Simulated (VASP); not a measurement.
Set up this calculation in VASP 6.6.1, as the native input.

```yaml
Task: single point
Functional: PBE
Potentials_or_basis: VASP PAW PBE potentials, release 64 (Ta_sv_GW, N)
Cutoff: 700 eV
k_mesh: 20 × 20 × 20
Occupations: gaussian, width 0.15 eV
Spin: no spin polarisation
Dipole_correction: no
Further_INCAR_settings: ALGO = Normal; EDIFF = 1e-06; NBANDS = 16
```

The structure of TaN lies in POSCAR:

```
TaN
1.0
    0.2765317109      2.3546758311      2.3546758311
    2.3546758311      0.2765317109      2.3546758311
    2.3546758311      2.3546758311      0.2765317109
Ta N
1 1
Direct
    0.5000000000      0.5000000000      0.5000000000
    0.0000000000      0.0000000000      0.0000000000
```

The input as run:

INCAR

```
ALGO = Normal
EDIFF = 1E-6
ENCUT = 700
GGA = PE
GGA_COMPAT = False
ISIF = 2
ISMEAR = 0
LASPH = True
LCHARG = False
LREAL = False
LWAVE = False
NBANDS = 16
NELM = 120
PREC = Accurate
SIGMA = 0.15
```

KPOINTS

```
k-points
0
Gamma
  20 20 20
```

Potentials or basis: VASP PAW PBE potentials, release 64 (Ta_sv_GW, N).

Command:

```console
$ cat potpaw_PBE.64/Ta_sv_GW/POTCAR potpaw_PBE.64/N/POTCAR > POTCAR
$ mpirun -np 1 vasp_std > vasp.out
```

Results of the run:

```json
{"Pressure": "1.7 GPa", "Band gap on the k mesh": "zero (bands 9 and 10 overlap by 2.11 eV)"}
```

Caveat: spin-orbit coupling is left out, which moves the levels of the heavy elements.

It took 6.1 min on 1 thread of Intel(R) Xeon(R) Platinum 8488C (Sapphire Rapids) (shared host), peak memory 0.56 GiB.
